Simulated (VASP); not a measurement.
# PtS2 in VASP: single point with PBE+D3(BJ)

Aim: the single point of PtS2 with PBE+D3(BJ).

Everything below comes from runs of VASP 6.6.1. Logs are shortened: lines on timing, memory, paths and dates and some standing lists are left out, and cuts for length are marked.

## 1. The cell of the first run

The cell holds a slab with vacuum, 3 atoms: a = 3.541 Å, b = 3.541 Å, c = 23.540 Å, α = 90.00°, β = 90.00°, γ = 120.00°.

## 2. Single point, PBE+D3(BJ)

File INCAR:

```
SYSTEM = PtS2
ALGO = Normal
DIPOL = 0.5 0.5 0.625
EDIFF = 1E-6
ENCUT = 400
GGA = PE
GGA_COMPAT = .False.
IDIPOL = 3
ISIF = 2
ISMEAR = 0
IVDW = 12
LASPH = .True.
LCHARG = .False.
LDIPOL = .True.
LREAL = .False.
LWAVE = .False.
NBANDS = 18
NELM = 120
NELMDL = -8
PREC = Accurate
SIGMA = 0.04
```

File KPOINTS:

```
k-points
0
Gamma
  12 12 1
  0 0 0
```

File POSCAR:

```
PtS2
1.0
    3.5414557998      0.0000000000      0.0000000000
   -1.7707278999      3.0669906890      0.0000000000
    0.0000000000      0.0000000000     23.5400000000
S Pt
2 1
Direct
    0.0000000000      0.0000000000      0.5721886519
    0.3333333333      0.6666666667      0.6774636732
    0.6666666667      0.3333333333      0.6246981257
```

Potentials or basis: VASP PAW PBE potentials, release 64 (S, Pt).

Command:

```sh
cat potpaw_PBE.64/S/POTCAR potpaw_PBE.64/Pt/POTCAR > POTCAR
mpirun -np 1 vasp_std > vasp.out
```

OUTCAR:

```text
SYSTEM = PtS2
   EDIFF = 1E-6
   ENCUT = 400
   GGA = PE
   ISIF = 2
   ISMEAR = 0
   IVDW = 12
   LASPH = .True.
   LREAL = .False.
   NELM = 120
   NELMDL = -8
   PREC = Accurate
 IVDW          = 12

 ion  position               nearest neighbor table
   1  0.000  0.000  0.572-   3 2.39   3 2.39   3 2.39
   2  0.333  0.667  0.677-   3 2.39   3 2.39   3 2.39
   3  0.667  0.333  0.625-   1 2.39   1 2.39   1 2.39   2 2.39   2 2.39   2 2.39

  LATTYP: Found a hexagonal cell.
 ALAT       =     3.5414557998
 C/A-ratio  =     6.6469839893

  Lattice vectors:

 A1 = (   3.5414557998,   0.0000000000,   0.0000000000)
 A2 = (  -1.7707278999,   3.0669906890,   0.0000000000)
 A3 = (   0.0000000000,   0.0000000000,  23.5400000000)

Analysis of symmetry for initial positions (statically):
=====================================================================
 Subroutine PRICEL returns:
 Original cell was already a primitive cell.

 Routine SETGRP: Setting up the symmetry group for a
 hexagonal supercell.

 Subroutine GETGRP returns: Found  6 space group operations
 (whereof  6 operations were pure point group operations)
 out of a pool of 24 trial point group operations.

The static configuration has the point symmetry C_3v.

Analysis of symmetry for dynamics (positions and initial velocities):
=====================================================================
 Subroutine PRICEL returns:
 Original cell was already a primitive cell.

 Routine SETGRP: Setting up the symmetry group for a
 hexagonal supercell.

 Subroutine GETGRP returns: Found  6 space group operations
 (whereof  6 operations were pure point group operations)
 out of a pool of 24 trial point group operations.

The dynamic configuration has the point symmetry C_3v.

 Subroutine INISYM returns: Found  6 space group operations
 (whereof  6 operations are pure point group operations),
 and found     1 'primitive' translations

----------------------------------------------------------------------------------------

                                     Primitive cell

  volume of cell :     255.6823

  direct lattice vectors                    reciprocal lattice vectors
     3.541455800  0.000000000  0.000000000     0.282369753  0.163026253  0.000000000
    -1.770727900  3.066990689  0.000000000     0.000000000  0.326052506  0.000000000
     0.000000000  0.000000000 23.540000000     0.000000000  0.000000000  0.042480884

  length of vectors
     3.541455800  3.541455800 23.540000000     0.326052506  0.326052506  0.042480884

  position of ions in fractional coordinates (direct lattice)
     0.000000000  0.000000000  0.572188652
     0.333333333  0.666666667  0.677463673
     0.666666667  0.333333333  0.624698126

  ion indices of the primitive-cell ions
   primitive index   ion index
                 1           1
                 2           2
                 3           3

----------------------------------------------------------------------------------------

 KPOINTS: k-points

Automatic generation of k-mesh.
 Grid dimensions read from file:
 generate k-points for:   12   12    1

 Generating k-lattice:

  Cartesian coordinates                     Fractional coordinates (reciprocal lattice)
     0.023530813  0.013585521  0.000000000     0.083333333 -0.000000000  0.000000000
     0.000000000  0.027171042  0.000000000     0.000000000  0.083333333  0.000000000
     0.000000000  0.000000000  0.042480884     0.000000000  0.000000000  1.000000000

  Length of vectors
     0.027171042  0.027171042  0.042480884

  Shift w.r.t. Gamma in fractional coordinates (k-lattice)
     0.000000000  0.000000000  0.000000000

 Subroutine IBZKPT returns following result:
 ===========================================

 Found     19 irreducible k-points:

 Following reciprocal coordinates:
            Coordinates               Weight
  0.000000  0.000000  0.000000      1.000000
  0.083333  0.000000  0.000000      6.000000
  0.166667  0.000000  0.000000      6.000000
  0.250000  0.000000  0.000000      6.000000
  0.333333  0.000000  0.000000      6.000000
  0.416667  0.000000  0.000000      6.000000
[... 11 lines left out ...]
  0.333333  0.250000  0.000000     12.000000
  0.333333  0.333333  0.000000      2.000000
   k-points           NKPTS =     19   k-points in BZ     NKDIM =     19   number of bands    NBANDS=     18
   number of dos      NEDOS =    301   number of ions     NIONS =      3
   total plane-waves  NPLWV =  92160
   dimension x,y,z NGX =    24 NGY =   24 NGZ =  160
   dimension x,y,z NGXF=    48 NGYF=   48 NGZF=  320
   ions per type =               2   1
   NGX,Y,Z   is equivalent  to a cutoff of  11.27, 11.27, 11.30 a.u.
   NGXF,Y,Z  is equivalent  to a cutoff of  22.53, 22.53, 22.60 a.u.
 SYSTEM =  PtS2
   PREC   = accura    normal or accurate (medium, high low for compatibility)
   ISTART =      0    job   : 0-new  1-cont  2-samecut
   ICHARG =      2    charge: 1-file 2-atom 10-const
   ISPIN  =      1    spin polarized calculation?
   LNONCOLLINEAR =      F non collinear calculations
   LSORBIT =      F    spin-orbit coupling
   LASPH  =      T    aspherical Exc in radial PAW
   ENCUT  =  400.0 eV  29.40 Ry    5.42 a.u.   5.78  5.78 38.39*2*pi/ulx,y,z
   NELM   =    120;   NELMIN=  2; NELMDL= -8     # of ELM steps
   EDIFF  = 0.1E-05   stopping-criterion for ELM
   LREAL  =      F    real-space projection
   EDIFFG = 0.1E-04   stopping-criterion for IOM
   NSW    =      0    number of steps for IOM
   IBRION =     -1    ionic relax: 0-MD 1-quasi-New 2-CG
   NFREE  =      0    steps in history (QN), initial steepest desc. (CG)
   ISIF   =      2    stress and relaxation
   ISYM   =      2    0-nonsym 1-usesym 2-fastsym
   POTIM  = 0.5000    time-step for ionic-motion
   TEBEG  =    0.0;   TEEND  =   0.0 temperature during run
   PSTRESS=    0.0 pullay stress
   NELECT =      22.0000    total number of electrons
   NUPDOWN=      -1.0000    fix difference up-down
   EMIN   =  10.00;   EMAX   =-10.00  energy-range for DOS
   EFERMI =   0.00;   METHOD = LEGACY
   ISMEAR =     0;   SIGMA  =   0.04  broadening in eV -4-tet -1-fermi 0-gaus
   EFERMI_NEDOS =   21; number of points for ismear=-14 and -15
   IALGO  =     38    algorithm
   IMIX   =      4    mixing-type and parameters
     AMIX     =   0.40;   BMIX     =  1.00
     AMIX_MAG =   1.60;   BMIX_MAG =  1.00
  volume/ion in A,a.u.               =      85.23       575.14
  Fermi-wavevector in a.u.,A,eV,Ry     =   0.722740  1.365781  7.107047  0.522353
  Thomas-Fermi vector in A             =   1.812779
   LORBIT       =      0    0 simple, 1 ext, 2 COOP (PROOUT), +10 PAW based schemes
   GGA     = PE    functional components
   LHFCALC =     F    Hartree Fock is set to
   AEXX    =    0.0000 exact exchange contribution
   IVDW    =    12    specifies the selected vdW correction
   LEPSILON=     F    determine dielectric tensor
   LRPA    =     F    only Hartree local field effects (RPA)
 non-spin polarized calculation
 Gauss-broadening in eV      SIGMA  =   0.04
  energy-cutoff  :      400.00
  volume of cell :      255.68
 maximum number of plane-waves:      4671
 NGX is ok and might be reduce to    24
   NGX = 11   NGY = 11   NGZ = 77

 dipolmoment           0.000000      0.000000     -0.000019 electrons x Angstroem

 number of electron      21.9999992 magnetization

 dipolmoment           0.000000      0.000000      0.000017 electrons x Angstroem

 Free energy of the ion-electron system (eV)
  ---------------------------------------------------
  ext. energy  EPLUGINS =         0.00000000
  ---------------------------------------------------
  free energy    TOTEN  =       -15.45209612 eV

  energy without entropy =      -15.45209612  energy(sigma->0) =      -15.45209612

 E-fermi :  -3.5257     XC(G=0):  -2.8212

 val. band max:       -3.7265803832   @ k =   0.1667   0.1667   0.0000
 cond. band min:      -1.9002252188   @ k =   0.2500   0.0000   0.0000
 fundamental gap:      1.8263551644
 Fermi energy:        -3.5256797806

 k-point     1 :       0.0000    0.0000    0.0000
  band No.  band energies     occupation
      1     -17.7658      2.00000
      2     -15.5504      2.00000
      3      -9.2723      2.00000
      4      -9.2723      2.00000
      5      -8.9877      2.00000
      6      -6.5999      2.00000
[... 10 lines left out ...]
     17       2.5965      0.00000
     18       3.4147      0.00000

 k-point     2 :       0.0833    0.0000    0.0000
  band No.  band energies     occupation
      1     -17.6781      2.00000
      2     -15.5693      2.00000
      3      -9.2667      2.00000
      4      -9.2177      2.00000
      5      -8.9067      2.00000
      6      -6.7337      2.00000
[... 10 lines left out ...]
     17       2.9047      0.00000
     18       3.5308      0.00000

 k-point     3 :       0.1667    0.0000    0.0000
  band No.  band energies     occupation
      1     -17.4259      2.00000
      2     -15.6212      2.00000
      3      -9.2311      2.00000
      4      -9.0721      2.00000
      5      -8.6768      2.00000
      6      -7.1768      2.00000
[... 10 lines left out ...]
     17       3.2867      0.00000
     18       3.7449      0.00000

 k-point     4 :       0.2500    0.0000    0.0000
  band No.  band energies     occupation
      1     -17.0452      2.00000
      2     -15.6918      2.00000
      3      -9.1629      2.00000
      4      -8.8941      2.00000
      5      -8.4029      2.00000
      6      -7.7830      2.00000
[... 10 lines left out ...]
     17       3.6498      0.00000
     18       4.2978      0.00000

 k-point     5 :       0.3333    0.0000    0.0000
  band No.  band energies     occupation
      1     -16.6114      2.00000
      2     -15.7555      2.00000
      3      -9.3507      2.00000
      4      -8.7663      2.00000
      5      -8.4287      2.00000
      6      -7.7048      2.00000
[... 10 lines left out ...]
     17       4.1719      0.00000
     18       4.4644      0.00000

 k-point     6 :       0.4167    0.0000    0.0000
  band No.  band energies     occupation
      1     -16.2626      2.00000
      2     -15.7756      2.00000
      3      -9.8668      2.00000
      4      -8.7191      2.00000
      5      -8.1316      2.00000
      6      -7.4535      2.00000
[... 10 lines left out ...]
     17       4.7539      0.00000
     18       5.4115      0.00000

 k-point     7 :       0.5000    0.0000    0.0000
  band No.  band energies     occupation
      1     -16.1436      2.00000
      2     -15.7567      2.00000
      3     -10.1017      2.00000
      4      -8.7122      2.00000
      5      -7.7942      2.00000
      6      -7.5419      2.00000
[... 10 lines left out ...]
     17       5.4200      0.00000
     18       5.9894      0.00000

 k-point     8 :       0.0833    0.0833    0.0000
  band No.  band energies     occupation
      1     -17.5080      2.00000
      2     -15.6047      2.00000
      3      -9.2408      2.00000
      4      -9.1217      2.00000
      5      -8.7523      2.00000
      6      -6.9220      2.00000
[... 10 lines left out ...]
     17       3.4483      0.00000
     18       3.7634      0.00000
[... 124 lines left out ...]
     17       4.7524      0.00000
     18       5.0369      0.00000

 k-point    15 :       0.3333    0.1667    0.0000
  band No.  band energies     occupation
      1     -16.1153      2.00000
      2     -15.8069      2.00000
      3      -9.6062      2.00000
      4      -8.8364      2.00000
      5      -8.0563      2.00000
      6      -7.3828      2.00000
[... 10 lines left out ...]
     17       5.1830      0.00000
     18       5.7069      0.00000

 k-point    16 :       0.4167    0.1667    0.0000
  band No.  band energies     occupation
      1     -16.0134      2.00000
      2     -15.7859      2.00000
      3      -9.7950      2.00000
      4      -8.8354      2.00000
      5      -7.8968      2.00000
      6      -7.3409      2.00000
[... 10 lines left out ...]
     17       5.4204      0.00000
     18       5.6245      0.00000

 k-point    17 :       0.2500    0.2500    0.0000
  band No.  band energies     occupation
      1     -16.1039      2.00000
      2     -15.8253      2.00000
      3      -9.3351      2.00000
      4      -8.8456      2.00000
      5      -8.2862      2.00000
      6      -7.4784      2.00000
[... 10 lines left out ...]
     17       5.6094      0.00000
     18       5.8085      0.00000

 k-point    18 :       0.3333    0.2500    0.0000
  band No.  band energies     occupation
      1     -15.9156      2.00000
      2     -15.8242      2.00000
      3      -9.4285      2.00000
      4      -8.8769      2.00000
      5      -8.3995      2.00000
      6      -7.2816      2.00000
[... 10 lines left out ...]
     17       5.6978      0.00000
     18       6.1354      0.00000

 k-point    19 :       0.3333    0.3333    0.0000
  band No.  band energies     occupation
      1     -15.8433      2.00000
      2     -15.8269      2.00000
      3      -9.0900      2.00000
      4      -8.8984      2.00000
      5      -8.8896      2.00000
      6      -7.1854      2.00000
[... 10 lines left out ...]
     17       5.7414      0.00000
     18       5.8438      0.00000

------------------------ aborting loop because EDIFF is reached ----------------------------------------

 vacuum level on the upper side and lower side of the slab       (xc-potential included)        -0.254        -0.253

 Edisp (eV)   -0.82834

 E8    (eV) :    -0.3566

  FORCE on cell =-STRESS in cart. coord.  units (eV):
  Direction    XX          YY          ZZ          XY          YZ          ZX
  --------------------------------------------------------------------------------------
  -------------------------------------------------------------------------------------
  Total      -0.09441    -0.09441    -0.01118    -0.00000     0.00000    -0.00000
  in kB      -0.59158    -0.59158    -0.07008    -0.00000     0.00000    -0.00000
  external pressure =       -0.42 kB  Pullay stress =        0.00 kB

 VOLUME and BASIS-vectors are now :
 -----------------------------------------------------------------------------
  energy-cutoff  :      400.00
  volume of cell :      255.68
      direct lattice vectors                 reciprocal lattice vectors
     3.541455800  0.000000000  0.000000000     0.282369753  0.163026253  0.000000000
    -1.770727900  3.066990689  0.000000000     0.000000000  0.326052506  0.000000000
     0.000000000  0.000000000 23.540000000     0.000000000  0.000000000  0.042480884

 POSITION                                       TOTAL-FORCE (eV/Angst)
 -----------------------------------------------------------------------------------
      0.00000      0.00000     13.46932         0.000000      0.000000     -0.023139
     -0.00000      2.04466     15.94749        -0.000000     -0.000000     -0.031889
      1.77073      1.02233     14.70539        -0.000000     -0.000000      0.055028
 -----------------------------------------------------------------------------------
    total drift:                                0.000000     -0.000000      0.000097

  FREE ENERGIE OF THE ION-ELECTRON SYSTEM (eV)
  ---------------------------------------------------
  free  energy   TOTEN  =       -16.2804330494 eV

  energy  without entropy=      -16.2804330494  energy(sigma->0) =      -16.28043305

 vacuum level on the upper side and lower side of the slab         2.378         2.378
```

Wall time 98 s (1 thread of Intel Xeon 8259CL, shared host); peak memory 0.3 GiB.

What came out:

| Item | Value |
| --- | --- |
| Free energy | -16.2804 eV |
| Largest force | 0.055 eV/Å |
| Band gap on the k mesh | 1.83 eV (least direct gap 1.97 eV) |
| Dispersion energy per atom | -0.276 eV |

Forces on the atoms (eV/Å):
```
S    0.000  0.000 -0.023
S    0.000  0.000 -0.032
Pt   0.000  0.000  0.055
```

Levels at points of the mesh, in eV from the valence-band top:
```
           k point  band 9  band 10  band 11  band 12  band 13  band 14
(0.00, 0.00, 0.00)   -0.69    -0.23    -0.23     3.26     3.26     5.45
(0.50, 0.00, 0.00)   -1.96    -1.67    -1.42     2.90     3.04     5.56
```

Caveat: spin-orbit coupling is left out, which moves the levels of the heavy elements.
